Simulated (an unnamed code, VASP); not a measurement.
# One calculation of SiS2, two programs

File INCAR:

```
PREC     = Accurate       # precision mode
ENCUT    = 500            # plane-wave cutoff, eV
EDIFF    = 1E-6           # SCF threshold, eV
ISMEAR   = 0              # smearing method
SIGMA    = 0.02           # smearing width, eV
LREAL    = False          # projectors in reciprocal space
LASPH    = True           # aspherical terms in the spheres
NELM     = 120            # most SCF steps
ALGO     = Normal         # electronic algorithm
ISIF     = 2              # what is computed and relaxed
LWAVE    = False          # write WAVECAR
LCHARG   = False          # write CHGCAR
GGA      = PE             # functional
NBANDS   = 44             # bands
GGA_COMPAT= False
```

Contents of KPOINTS:

```
Automatic mesh
0
Gamma
  4 4 4
```

POSCAR

```
SiS2
1.0
    5.6597816378      0.0000000000      0.0000000000
    0.0000000000      5.6597816378      0.0000000000
    0.0000000000      0.0000000000      8.6894637864
Si S
4 8
Direct
    0.0000000000      0.0000000000      0.0000000000
    0.5000000000      0.5000000000      0.5000000000
    0.0000000000      0.5000000000      0.2500000000
    0.5000000000      0.0000000000      0.7500000000
    0.2134594290      0.2500000000      0.1250000000
    0.7134594290      0.7500000000      0.6250000000
    0.2500000000      0.7134594290      0.3750000000
    0.7500000000      0.2134594290      0.8750000000
    0.7500000000      0.2865405710      0.3750000000
    0.2500000000      0.7865405710      0.8750000000
    0.7865405710      0.7500000000      0.1250000000
    0.2865405710      0.2500000000      0.6250000000
```

Input for the unnamed code:

```yaml
crystal:
  lattice:
    - [5.6597816378, 0.0, 0.0]
    - [0.0, 5.6597816378, 0.0]
    - [0.0, 0.0, 8.6894637864]
  atoms:
    - { symbol: Si, position: [0.0, 0.0, 0.0] }
    - { symbol: Si, position: [0.5, 0.5, 0.5] }
    - { symbol: Si, position: [0.0, 0.5, 0.25] }
    - { symbol: Si, position: [0.5, 0.0, 0.75] }
    - { symbol: S, position: [0.213459429, 0.25, 0.125] }
    - { symbol: S, position: [0.713459429, 0.75, 0.625] }
    - { symbol: S, position: [0.25, 0.713459429, 0.375] }
    - { symbol: S, position: [0.75, 0.213459429, 0.875] }
    - { symbol: S, position: [0.75, 0.286540571, 0.375] }
    - { symbol: S, position: [0.25, 0.786540571, 0.875] }
    - { symbol: S, position: [0.786540571, 0.75, 0.125] }
    - { symbol: S, position: [0.286540571, 0.25, 0.625] }
basis:
  ecutwfc: 420
kpoints:
  mp_grid: { grid: [4, 4, 4] }
  band_path: { path: [VBM, CBM], npoints: 2 }
hamiltonian:
  xc: pbe
scf:
  occupations: { method: gaussian, width: 0.02 }
output:
  forces: true
  stress: true
  eigenvalues: true
checkpoint:
  read: start.run
  write: ck
  compress: false
  write_wavefunctions: false
  write_every: 100000
```

Alike in both runs: task single point; functional PBE; k mesh 4 × 4 × 4; occupations gaussian, width 0.02 eV; no spin polarisation.

|  | VASP | unnamed code |
| --- | --- | --- |
| version | VASP 6.6.1 | unnamed code |
| potentials or method | VASP PAW PBE potentials, release 64 (Si, S) | scalar-relativistic, plane waves, PAW |
| plane-wave cutoff (eV) | 500 | 420 |
| valence electrons in the cell | 64 | 64 |

```tsv
	VASP	unnamed code	unnamed code less VASP
gap on the k mesh at the Fermi level (eV)	3.32	3.29	-0.026
least direct gap on the mesh (eV)	3.32	3.29	-0.026
pressure (GPa)	-0.2	0.0	+0.23
traceless stress, the component that is largest in VASP (GPa)	0.11	0.05	-0.057
rms of the force components (eV/Å)	0.015	0.001	-0.0143
```

Atom by atom the forces differ by 0.014 eV/Å (rms over components).

Cost of the runs:

- unnamed code: 55 s of wall time on 2 threads of an Intel Xeon at 2.6 GHz (Ice Lake), started by `dft run input.yaml --threads 2 --pin off --max-ram 5120MiB --backend cpu --events-out ev --progress --plain --runs-dir out`.

Each time is that of a single run on a host shared with other jobs, which can slow it. A run may also have computed things that aren't shown. The unnamed code was a development build. These times show the scale of the cost.
